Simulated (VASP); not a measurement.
Input of a VASP 6.6.1 run:

The input INCAR:

```
  ALGO = Normal
  EDIFF = 1E-6
  ENCUT = 600
  GGA = PE
  GGA_COMPAT = False
  ISIF = 2
  ISMEAR = 0
  LASPH = True
  LCHARG = True
  LELF = True
  LREAL = False
  LVHAR = True
  LWAVE = False
  NBANDS = 37
  NELM = 120
  PREC = Accurate
  SIGMA = 0.02
```

The input KPOINTS:

```
k-points
0
Gamma
  12 12 12
```

The input POSCAR:

```
Cu2O
1.0
    4.4234493756      0.0000000000      0.0000000000
    0.0000000000      4.4234493756      0.0000000000
    0.0000000000      0.0000000000      4.4234493756
Cu O
4 2
Direct
    0.2500000000      0.2500000000      0.2500000000
    0.2500000000      0.7500000000      0.7500000000
    0.7500000000      0.7500000000      0.2500000000
    0.7500000000      0.2500000000      0.7500000000
    0.0000000000      0.0000000000      0.0000000000
    0.5000000000      0.5000000000      0.5000000000
```

Potentials or basis: VASP PAW PBE potentials, release 64 (Cu, O).

Run with:

```console
$ cat potpaw_PBE.64/Cu/POTCAR potpaw_PBE.64/O/POTCAR > POTCAR
$ mpirun -np 1 vasp_std > vasp.out
```

Task: What does it give for the pressure?

Result: -7.4 GPa.

Task: What does it give for the band gap on the k mesh?

Result: 0.31 eV.

Caveat: the cell stands under tension; semilocal functionals underestimate gaps, and a narrow one can read as zero. A k mesh can miss the band edges.

Run time: the PBE single point behind this (6 atoms in its input) took 8.8 min on one MPI rank of virtual AMD Turin. The host was shared with other jobs, which can slow a run.
